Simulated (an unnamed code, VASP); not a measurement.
## Two plane-wave programs on MgO

POSCAR

```
MgO
1.0
    0.0000000000      2.1021674167      2.1652324392
    2.1021674167      0.0000000000      2.1652324392
    2.1021674167      2.1021674167      0.0000000000
Mg O
1 1
Direct
    0.0000000000      0.0000000000      0.0000000000
    0.5000000000      0.5000000000      0.5000000000
```

Contents of INCAR.step1:

```
ALGO     = Normal         # electronic algorithm
EDIFF    = 1E-5           # SCF threshold, eV
ENCUT    = 520            # plane-wave cutoff, eV
GGA      = PE             # functional
ISIF     = 2              # what is computed and relaxed
ISMEAR   = 0              # smearing method
LASPH    = True           # aspherical terms in the spheres
LREAL    = False          # projectors in reciprocal space
LWAVE    = True           # write WAVECAR
NBANDS   = 11             # bands
NELM     = 80             # most SCF steps
PREC     = Accurate       # precision mode
SIGMA    = 0.01           # smearing width, eV
```

INCAR.step2

```
ALGO     = Normal         # electronic algorithm
EDIFF    = 1E-6           # SCF threshold, eV
ENCUT    = 520            # plane-wave cutoff, eV
GGA      = PE             # functional
HFSCREEN = 0.2079         # screening, 1/A
ISIF     = 2              # what is computed and relaxed
ISMEAR   = 0              # smearing method
ISTART   = 1            
LASPH    = True           # aspherical terms in the spheres
LCHARG   = True           # write CHGCAR
LELF     = True           # ELF
LHFCALC  = True           # exact exchange
LREAL    = False          # projectors in reciprocal space
LVHAR    = True         
LWAVE    = False          # write WAVECAR
NBANDS   = 11             # bands
NELM     = 80             # most SCF steps
PREC     = Accurate       # precision mode
PRECFOCK = Normal       
SIGMA    = 0.01           # smearing width, eV
```

File KPOINTS:

```
k-points
0
Gamma
  8 8 8
```

Input for the unnamed code:

```yaml
crystal:
  lattice:
    - [0.0, 2.1021674167, 2.1652324392]
    - [2.1021674167, 0.0, 2.1652324392]
    - [2.1021674167, 2.1021674167, 0.0]
  atoms:
    - { symbol: Mg, position: [0.0, 0.0, 0.0] }
    - { symbol: O, position: [0.5, 0.5, 0.5] }
kpoints:
  mp_grid: { grid: [8, 8, 8] }
  band_path:
    path:
      - [0.0, 0.0, 0.0]
      - [0.5, 0.0, 0.5]
      - [0.625, 0.25, 0.625]
      - [0.375, 0.375, 0.75]
      - [0.5, 0.5, 0.5]
      - [0.5, 0.25, 0.75]
    npoints: 1
hamiltonian:
  xc: hse06
scf:
  occupations: { method: fixed }
  n_extra_bands: 4
output:
  forces: true
  stress: true
  eigenvalues: true
```

Change from the starting cell: uniaxial_z strain +3.0%.

Alike in both runs: task single point; functional HSE06; k mesh 8 × 8 × 8; no spin polarisation.

|  | VASP | unnamed code |
| --- | --- | --- |
| version | VASP 6.6.1 | unnamed code |
| potentials or method | VASP PAW PBE potentials, release 64 (Mg, O) | plane waves, PAW |
| plane-wave cutoff (eV) | 520 | 420 |
| occupations | gaussian, width 0.01 eV | fixed |
| valence electrons in the cell | 8 | 16 |

|  | VASP | unnamed code | unnamed code less VASP |
| --- | --- | --- | --- |
| gap on the k mesh at the Fermi level (eV) | 6.12 | 6.17 | +0.045 |
| pressure (GPa) | -5.0 | -4.7 | +0.35 |
| traceless stress, the component that is largest in VASP (GPa) | -3.25 | -3.20 | +0.053 |

VASP's potentials hold 8 valence electrons a cell and the unnamed code's 16, so a difference there can come from the potentials and not from the codes. The unnamed code's warnings: stress exchange threshold loose, stress scf threshold loose.

Cost of the runs:

- unnamed code: 42 s of wall time on 2 threads of an Arm Neoverse N1, started by `dft run input.yaml --threads 2 --pin off --max-ram 2211MiB --backend cpu --events-out ev --progress --plain --runs-dir out`.

Each time is that of a single run on a host shared with other jobs, which can slow it. A run may also have computed things that aren't shown. The unnamed code was a development build.
